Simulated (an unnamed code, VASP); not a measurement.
# One calculation of K2Ca3Cl, two programs

```
CELL_PARAMETERS angstrom
5.98760 0.00000 0.00000
-2.99380 5.18542 0.00000
0.00000 0.00000 9.79485
ATOMIC_POSITIONS crystal
K 0.66667 0.33333 0.36217
K 0.33333 0.66667 0.63783
Ca 0.66667 0.33333 0.90937
Ca 0.33333 0.66667 0.09063
Ca 0.00000 0.00000 0.00000
Cl 0.00000 0.00000 0.50000
```

Change from the starting cell: species swapped into the Ca2H3Br type (P-3m1, No. 164).

Alike in both runs: functional PBE; k mesh 6 × 6 × 2; occupations gaussian, width 0.1 eV; no spin polarisation.

The unnamed code relaxed the structure, and its values are those at the end. VASP's run is a single point on that final structure, the one shown.

```csv
,VASP,unnamed code
version,VASP 6.6.1,unnamed code
potentials or method,"VASP PAW PBE potentials, release 64 (K_sv, Ca_sv, Cl)","scalar-relativistic, plane waves, PAW"
plane-wave cutoff (eV),520,420
valence electrons in the cell,55,55
```

VASP gave:

* gap on the k mesh at the Fermi level (eV): none
* pressure (GPa): 0.0
* rms of the force components (eV/Å): 0.008

Question: What did the unnamed code give for the same quantities?

Answer: gap on the k mesh at the Fermi level (eV): none; pressure (GPa): 0.0; rms of the force components (eV/Å): 0.007.

A gap of «none» marks a metal or a gap that the smearing closes.

How long it took:

|  | unnamed code | VASP |
| --- | --- | --- |
| wall time | 165 s | not given |
| run on | 1 thread | 1 core |
| processor | Arm Neoverse N1 | Intel Xeon 6975P-C (Granite Rapids) |
| launch command | `dft run input.yaml --threads 1 --pin off --max-ram 2560MiB --backend cpu --events-out ev --progress --plain --runs-dir out` | `mpirun -np 1 vasp_std > vasp.out` |

Each run was timed once on a shared host, so it is rough. The unnamed code's time covers its whole relaxation, of 14 steps. The unnamed code was a development build.
